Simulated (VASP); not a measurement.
Input of a VASP 6.6.1 run:

File INCAR:

```
PREC = Accurate
ENCUT = 520
EDIFF = 1E-6
ISMEAR = -1
SIGMA = 0.05
LREAL = F
LASPH = T
NELM = 100
ALGO = Normal
ISIF = 2
LWAVE = F
LCHARG = T
GGA = PS
LELF = T
LVHAR = T
NBANDS = 36
```

Contents of KPOINTS:

```
regular mesh
0
Gamma
  7 7 3
```

Contents of POSCAR:

```
HgTe
1.0
    4.7167002836      0.0000000000      0.0000000000
   -2.3583501418      4.0847822677      0.0000000000
    0.0000000000      0.0000000000     10.5603515884
Hg Te
3 3
Direct
    0.6838584700      0.0000000000      0.3333333333
    0.0000000000      0.6838584700      0.6666666667
    0.3161415300      0.3161415300      0.0000000000
    0.5144290500      0.0000000000      0.8333333333
    0.0000000000      0.5144290500      0.1666666667
    0.4855709500      0.4855709500      0.5000000000
```

Potentials or basis: VASP PAW PBE potentials, release 64 (Hg, Te).

The run is started by

```console
$ cat potpaw_PBE.64/Hg/POTCAR potpaw_PBE.64/Te/POTCAR > POTCAR
$ mpirun -np 1 vasp_std > vasp.out
```

Problem. Estimate the pressure.

Solution. -2.9 GPa.

Problem. Predict the band gap on the k mesh.

Solution. 0.56 eV, indirect (least direct gap 0.71 eV).

Problem. What does it give for the largest force?

Solution. 0.211 eV/Å.

Stress tensor (GPa, compression positive):
```
-2.72  0.00  0.00
 0.00 -2.72  0.00
 0.00  0.00 -3.32
```

Caveat: the PAW data sets were made with another functional, which shifts forces and pressure a little; spin-orbit coupling is left out, which moves the levels of the heavy elements. A k mesh can miss the band edges.

Time and hardware: the PBEsol single point behind this (6 atoms in its input) took 4.8 min on one MPI rank of AMD EPYC 7R13. The host was shared with other jobs.
